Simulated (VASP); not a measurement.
# SnSe2 (P-3m1) in VASP: relaxation of shape and atoms at fixed volume with r2SCAN

Aim: the relaxation of shape and atoms at fixed volume of SnSe2 with r2SCAN.

Program: VASP 6.6.1. These are calculated values, not measurements. Logs are shortened: lines on timing, memory, paths and dates and some standing lists are left out, and cuts for length are marked.

**1. The cell of the first run**

It takes space group P-3m1 (No. 164, trigonal). The conventional cell has a = 3.866 Å, b = 3.866 Å, c = 6.549 Å, α = 90.00°, β = 90.00°, γ = 120.00°. Sn (site symmetry -3m) has 6 Se at 2.74 Å within 3.6 Å. Within 3.6 Å of Se (site symmetry 3m) lie 3 Sn at 2.74 Å.

**2. Relaxation of shape and atoms at fixed volume, r2SCAN (28.26 Å³/atom)**

The input, POSCAR:

```
SnSe2
1.0
    3.8660027265      0.0000000000      0.0000000000
   -1.9330013633      3.3480565723      0.0000000000
    0.0000000000      0.0000000000      6.5494608302
Sn Se
1 2
Direct
    0.0000000000      0.0000000000      0.0000000000
    0.3333333333      0.6666666667      0.2418655614
    0.6666666667      0.3333333333      0.7581344386
```

The input, INCAR.step1:

```
SYSTEM = SnSe2
PREC     = Accurate       ! precision mode
ENCUT    = 600            ! plane-wave cutoff, eV
ISMEAR   = 0              ! smearing method
SIGMA    = 0.05           ! smearing width, eV
LREAL    = .False.        ! projectors in reciprocal space
LASPH    = .True.         ! aspherical terms in the spheres
NELM     = 80             ! most SCF steps
GGA      = PE             ! functional
ALGO     = Normal         ! electronic algorithm
EDIFF    = 1E-4           ! SCF threshold, eV
LWAVE    = .True.         ! write WAVECAR
LCHARG   = .False.        ! write CHGCAR
```

The input, INCAR.step2:

```
SYSTEM = SnSe2
PREC     = Accurate       ! precision mode
ENCUT    = 600            ! plane-wave cutoff, eV
EDIFF    = 1E-6           ! SCF threshold, eV
ISMEAR   = 0              ! smearing method
SIGMA    = 0.05           ! smearing width, eV
LREAL    = .False.        ! projectors in reciprocal space
LASPH    = .True.         ! aspherical terms in the spheres
NELM     = 80             ! most SCF steps
ALGO     = Normal         ! electronic algorithm
ISIF     = 4              ! what is computed and relaxed
LWAVE    = .False.        ! write WAVECAR
LCHARG   = .False.        ! write CHGCAR
METAGGA  = R2SCAN         ! meta-GGA
LMIXTAU  = .True.       
IBRION   = 2              ! ionic algorithm
NSW      = 60             ! ionic steps
EDIFFG   = -0.01          ! ionic threshold
ISTART   = 1
```

The input, KPOINTS:

```
Automatic mesh
0
Gamma
  10 10 6
  0 0 0
```

Potentials or basis: VASP PAW PBE potentials, release 64 (Sn_d, Se).

Run with:

```
cat potpaw_PBE.64/Sn_d/POTCAR potpaw_PBE.64/Se/POTCAR > POTCAR
cp INCAR.step1 INCAR
mpirun -np 1 vasp_std > vasp.out
cp INCAR.step2 INCAR
mpirun -np 1 vasp_std > vasp.out
```

OUTCAR:

```text
SYSTEM = SnSe2
   PREC = Accurate
   ENCUT = 600
   EDIFF = 1E-6
   ISMEAR = 0
   LREAL = .False.
   LASPH = .True.
   NELM = 80
   ISIF = 4
   METAGGA = R2SCAN
   IBRION = 2
   NSW = 60
   EDIFFG = -0.01
   ISTART = 1

 ion  position               nearest neighbor table
   1  0.000  0.000  0.000-   2 2.74   3 2.74   3 2.74   2 2.74   3 2.74   2 2.74
   2  0.333  0.667  0.242-   1 2.74   1 2.74   1 2.74
   3  0.667  0.333  0.758-   1 2.74   1 2.74   1 2.74

  LATTYP: Found a hexagonal cell.
 ALAT       =     3.8660027265
 C/A-ratio  =     1.6941169713

  Lattice vectors:

 A1 = (   3.8660027265,   0.0000000000,   0.0000000000)
 A2 = (  -1.9330013633,   3.3480565723,   0.0000000000)
 A3 = (   0.0000000000,   0.0000000000,   6.5494608302)

Analysis of symmetry for initial positions (statically):
=====================================================================
 Subroutine PRICEL returns:
 Original cell was already a primitive cell.

 Routine SETGRP: Setting up the symmetry group for a
 hexagonal supercell.

 Subroutine GETGRP returns: Found 12 space group operations
 (whereof 12 operations were pure point group operations)
 out of a pool of 24 trial point group operations.

The static configuration has the point symmetry D_3d.

Analysis of symmetry for dynamics (positions and initial velocities):
=====================================================================
 Subroutine PRICEL returns:
 Original cell was already a primitive cell.

 Routine SETGRP: Setting up the symmetry group for a
 hexagonal supercell.

 Subroutine GETGRP returns: Found 12 space group operations
 (whereof 12 operations were pure point group operations)
 out of a pool of 24 trial point group operations.

The dynamic configuration has the point symmetry D_3d.

 Subroutine INISYM returns: Found 12 space group operations
 (whereof 12 operations are pure point group operations),
 and found     1 'primitive' translations

----------------------------------------------------------------------------------------

                                     Primitive cell

  volume of cell :      84.7736

  direct lattice vectors                    reciprocal lattice vectors
     3.866002727  0.000000000  0.000000000     0.258665105  0.149340368  0.000000000
    -1.933001363  3.348056572  0.000000000     0.000000000  0.298680736  0.000000000
     0.000000000  0.000000000  6.549460830     0.000000000  0.000000000  0.152684324

  length of vectors
     3.866002727  3.866002727  6.549460830     0.298680736  0.298680736  0.152684324

  position of ions in fractional coordinates (direct lattice)
     0.000000000  0.000000000  0.000000000
     0.333333333  0.666666667  0.241865561
     0.666666667  0.333333333  0.758134439

  ion indices of the primitive-cell ions
   primitive index   ion index
                 1           1
                 2           2
                 3           3

----------------------------------------------------------------------------------------

 KPOINTS: Automatic mesh

Automatic generation of k-mesh.
 Grid dimensions read from file:
 generate k-points for:   10   10    6

 Generating k-lattice:

  Cartesian coordinates                     Fractional coordinates (reciprocal lattice)
     0.025866510  0.014934037  0.000000000     0.100000000  0.000000000  0.000000000
     0.000000000  0.029868074  0.000000000     0.000000000  0.100000000  0.000000000
     0.000000000  0.000000000  0.025447387     0.000000000  0.000000000  0.166666667

  Length of vectors
     0.029868074  0.029868074  0.025447387

  Shift w.r.t. Gamma in fractional coordinates (k-lattice)
     0.000000000  0.000000000  0.000000000

 Subroutine IBZKPT returns following result:
 ===========================================

 Found     72 irreducible k-points:

 Following reciprocal coordinates:
            Coordinates               Weight
  0.000000  0.000000  0.000000      1.000000
  0.100000 -0.000000  0.000000      6.000000
  0.200000 -0.000000  0.000000      6.000000
  0.300000  0.000000  0.000000      6.000000
  0.400000  0.000000  0.000000      6.000000
  0.500000 -0.000000  0.000000      3.000000
[... 16 lines left out ...]
  0.000000  0.400000  0.166667      6.000000
  0.500000 -0.000000  0.166667      6.000000
 [... further k-points ...]
   k-points           NKPTS =     72   k-points in BZ     NKDIM =     72   number of bands    NBANDS=     17
   number of dos      NEDOS =    301   number of ions     NIONS =      3
   total plane-waves  NPLWV =  55296
   dimension x,y,z NGX =    32 NGY =   32 NGZ =   54
   dimension x,y,z NGXF=    64 NGYF=   64 NGZF=  108
   ions per type =               1   2
   NGX,Y,Z   is equivalent  to a cutoff of  13.76, 13.76, 13.71 a.u.
   NGXF,Y,Z  is equivalent  to a cutoff of  27.52, 27.52, 27.41 a.u.
 SYSTEM =  SnSe2
   PREC   = accura    normal or accurate (medium, high low for compatibility)
   ISTART =      1    job   : 0-new  1-cont  2-samecut
   ICHARG =      0    charge: 1-file 2-atom 10-const
   ISPIN  =      1    spin polarized calculation?
   LNONCOLLINEAR =      F non collinear calculations
   LSORBIT =      F    spin-orbit coupling
   LASPH  =      T    aspherical Exc in radial PAW
   ENCUT  =  600.0 eV  44.10 Ry    6.64 a.u.   7.72  7.72 13.08*2*pi/ulx,y,z
   NELM   =     80;   NELMIN=  2; NELMDL=  0     # of ELM steps
   EDIFF  = 0.1E-05   stopping-criterion for ELM
   LREAL  =      F    real-space projection
   EDIFFG = -.1E-01   stopping-criterion for IOM
   NSW    =     60    number of steps for IOM
   IBRION =      2    ionic relax: 0-MD 1-quasi-New 2-CG
   NFREE  =      1    steps in history (QN), initial steepest desc. (CG)
   ISIF   =      4    stress and relaxation
   ISYM   =      2    0-nonsym 1-usesym 2-fastsym
   POTIM  = 0.5000    time-step for ionic-motion
   TEBEG  =    0.0;   TEEND  =   0.0 temperature during run
   PSTRESS=    0.0 pullay stress
   NELECT =      26.0000    total number of electrons
   NUPDOWN=      -1.0000    fix difference up-down
   EMIN   =  10.00;   EMAX   =-10.00  energy-range for DOS
   EFERMI =   0.00;   METHOD = LEGACY
   ISMEAR =     0;   SIGMA  =   0.05  broadening in eV -4-tet -1-fermi 0-gaus
   EFERMI_NEDOS =   21; number of points for ismear=-14 and -15
   IALGO  =     38    algorithm
   IMIX   =      4    mixing-type and parameters
     AMIX     =   0.40;   BMIX     =  1.00
     AMIX_MAG =   1.60;   BMIX_MAG =  1.00
  volume/ion in A,a.u.               =      28.26       190.69
  Fermi-wavevector in a.u.,A,eV,Ry     =   1.104026  2.086306 16.583765  1.218872
  Thomas-Fermi vector in A             =   2.240492
   LORBIT       =      0    0 simple, 1 ext, 2 COOP (PROOUT), +10 PAW based schemes
   METAGGA = R2SCAN    functional components
   LHFCALC =     F    Hartree Fock is set to
   AEXX    =    0.0000 exact exchange contribution
   IVDW    =     0    specifies the selected vdW correction
   LEPSILON=     F    determine dielectric tensor
   LRPA    =     F    only Hartree local field effects (RPA)
 conjugate gradient relaxation of ions
 non-spin polarized calculation
 Gauss-broadening in eV      SIGMA  =   0.05
  energy-cutoff  :      600.00
  volume of cell :       84.77
 maximum number of plane-waves:      2858
 NGX is ok and might be reduce to    32

--------------------------------------- Ionic step        1  -------------------------------------------

 number of electron      25.9999996 magnetization

 Free energy of the ion-electron system (eV)
  ---------------------------------------------------
  ext. energy  EPLUGINS =         0.00000000
  ---------------------------------------------------
  free energy    TOTEN  =       -54.63595152 eV

  energy without entropy =      -54.63595152  energy(sigma->0) =      -54.63595152

------------------------ aborting loop because EDIFF is reached ----------------------------------------

  FORCE on cell =-STRESS in cart. coord.  units (eV):
  Direction    XX          YY          ZZ          XY          YZ          ZX
  --------------------------------------------------------------------------------------
  -------------------------------------------------------------------------------------
  Total       -0.6197053     -0.6197053     -0.5605131      0.0000000      0.0000000      0.0000000
  in kB      -11.7121151    -11.7121151    -10.5934113      0.0000000      0.0000000      0.0000000
  external PRESSURE =     -11.3392138 kB  Pullay stress =       0.0000000 kB

 VOLUME and BASIS-vectors are now :
 -----------------------------------------------------------------------------
  energy-cutoff  :      600.00
  volume of cell :       84.77
      direct lattice vectors                 reciprocal lattice vectors
     3.866002727  0.000000000  0.000000000     0.258665105  0.149340368  0.000000000
    -1.933001363  3.348056572  0.000000000     0.000000000  0.298680736  0.000000000
     0.000000000  0.000000000  6.549460830     0.000000000  0.000000000  0.152684324
[... 260 lines left out ...]
 POSITION                                       TOTAL-FORCE (eV/Angst)
 -----------------------------------------------------------------------------------
      0.00000      0.00000      0.00000        -0.000000      0.000000      0.000000
     -0.00000      2.22031      1.57338        -0.000000      0.000000      0.010444
      1.92284      1.11015      5.04546         0.000000     -0.000000     -0.010444
 -----------------------------------------------------------------------------------
    total drift:                                0.000000     -0.000000     -0.000000

  FREE ENERGIE OF THE ION-ELECTRON SYSTEM (eV)
  ---------------------------------------------------
  free  energy   TOTEN  =       -54.6406260134 eV

  energy  without entropy=      -54.6406260134  energy(sigma->0) =      -54.64062601

--------------------------------------- Ionic step        9  -------------------------------------------

 number of electron      25.9999995 magnetization

 Free energy of the ion-electron system (eV)
  ---------------------------------------------------
  ext. energy  EPLUGINS =         0.00000000
  ---------------------------------------------------
  free energy    TOTEN  =       -54.64063484 eV

  energy without entropy =      -54.64063484  energy(sigma->0) =      -54.64063484

 E-fermi :   3.0937     XC(G=0):  -9.4835

 val. band max:        2.8403030713   @ k =   0.1000  -0.0000   0.1667
 cond. band min:       3.8793100839   @ k =   0.5000  -0.0000   0.5000
 fundamental gap:      1.0390070126
 Fermi energy:         3.0937352492

 k-point     1 :       0.0000    0.0000    0.0000
  band No.  band energies     occupation
      1     -18.9401      2.00000
      2     -18.9401      2.00000
      3     -18.8862      2.00000
      4     -18.8791      2.00000
      5     -18.8791      2.00000
      6     -11.1896      2.00000
[... 9 lines left out ...]
     16       7.9046      0.00000
     17       7.9046      0.00000
[... 441 lines left out ...]
 k-point    24 :       0.5000   -0.0000    0.1667
  band No.  band energies     occupation
      1     -18.9966      2.00000
      2     -18.9204      2.00000
      3     -18.8987      2.00000
      4     -18.8580      2.00000
      5     -18.8535      2.00000
      6      -9.6089      2.00000
[... 9 lines left out ...]
     16       8.9900      0.00000
     17       8.9921      0.00000

 [... further k-points ...]
[... 5 lines left out ...]
  --------------------------------------------------------------------------------------
  -------------------------------------------------------------------------------------
  Total       -0.1149490     -0.1149490     -0.1093643      0.0000000     -0.0000000      0.0000000
  in kB       -2.1724770     -2.1724770     -2.0669303      0.0000000     -0.0000000      0.0000000
  external PRESSURE =      -2.1372948 kB  Pullay stress =       0.0000000 kB

 VOLUME and BASIS-vectors are now :
 -----------------------------------------------------------------------------
  energy-cutoff  :      600.00
  volume of cell :       84.77
      direct lattice vectors                 reciprocal lattice vectors
     3.845742162  0.000000000  0.000000000     0.260027833  0.150127139  0.000000000
    -1.922871081  3.330510409 -0.000000000    -0.000000000  0.300254279 -0.000000000
    -0.000000000  0.000000000  6.618651798    -0.000000000  0.000000000  0.151088172

 POSITION                                       TOTAL-FORCE (eV/Angst)
 -----------------------------------------------------------------------------------
      0.00000      0.00000      0.00000        -0.000000      0.000000      0.000000
     -0.00000      2.22034      1.57449         0.000000     -0.000000     -0.000706
      1.92287      1.11017      5.04416        -0.000000      0.000000      0.000706
 -----------------------------------------------------------------------------------
    total drift:                                0.000000     -0.000000     -0.000000

  FREE ENERGIE OF THE ION-ELECTRON SYSTEM (eV)
  ---------------------------------------------------
  free  energy   TOTEN  =       -54.6406348366 eV

  energy  without entropy=      -54.6406348366  energy(sigma->0) =      -54.64063484

 reached required accuracy - stopping structural energy minimisation
```

Wall time 50 min (1 thread of Intel Xeon 8259CL, shared host); peak memory 0.35 GiB.

What came out:

```
Free energy               : -54.6406 eV
Energy gained by relaxing : 1.6 meV/atom
Ionic steps               : 9
Pressure after relaxing   : -0.2 GPa
Band gap on the k mesh    : 1.04 eV (least direct gap 1.45 eV)
```

The path:
| step | energy change (eV) | largest force (eV/Å) | pressure (GPa) | volume (Å³) |
| --- | --- | --- | --- | --- |
| 1 | 0.0000 | 0.1615 | -1.13 | 84.77 |
| 2 | -0.0021 | 0.0927 | -0.87 | 84.77 |
| 3 | -0.0032 | 0.0190 | -0.47 | 84.77 |
| 4 | -0.0044 | 0.0142 | -0.29 | 84.77 |
| 5 | -0.0047 | 0.0100 | -0.15 | 84.77 |
| 6 | -0.0047 | 0.0102 | -0.15 | 84.77 |
| 7 | -0.0046 | 0.0123 | -0.22 | 84.77 |
| 8 | -0.0047 | 0.0104 | -0.17 | 84.77 |
| 9 | -0.0047 | 0.0007 | -0.21 | 84.77 |

Final structure:
```
CELL_PARAMETERS angstrom
3.84574 0.00000 0.00000
-1.92287 3.33051 0.00000
0.00000 0.00000 6.61865
ATOMIC_POSITIONS crystal
Sn 0.00000 0.00000 0.00000
Se 0.33333 0.66667 0.23789
Se 0.66667 0.33333 0.76211
```

Caveat: the PAW data sets were made with another functional, which shifts forces and pressure a little; spin-orbit coupling is left out, which moves the levels of the heavy elements. A k mesh can miss the band edges.
